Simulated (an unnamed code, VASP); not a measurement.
# C in VASP and in the unnamed code

```xyz
2
Lattice="0.0000 1.8102 1.7566 1.8102 0.0000 1.7566 1.8102 1.8102 0.0000" Properties=species:S:1:pos:R:3 pbc="T T T"
C     1.8102    1.8102    1.7566
C     2.7152    2.7152    2.6350
```

Change from the starting cell: strain +0.015 along x and y, -0.015 along z, atoms carried along.

Alike in both runs: task single point; functional r2SCAN; k mesh 12 × 12 × 12; occupations gaussian, width 0.05 eV; no spin polarisation.

|  | VASP | unnamed code |
| --- | --- | --- |
| version | VASP 6.6.1 | unnamed code |
| potentials or method | VASP PAW PBE potentials, release 64 (C_h) | scalar-relativistic, plane waves, PAW |
| plane-wave cutoff (eV) | 1430 | 500 |
| valence electrons in the cell | 8 | 8 |

```tsv
	VASP	unnamed code	unnamed code less VASP
gap on the k mesh at the Fermi level (eV)	3.56	3.55	-0.001
least direct gap on the mesh (eV)	5.28	5.28	+0.001
pressure (GPa)	-9.3	-8.7	+0.61
traceless stress, the component that is largest in VASP (GPa)	18.82	18.78	-0.042
```

VASP's potentials were made for PBE, not for r2SCAN.
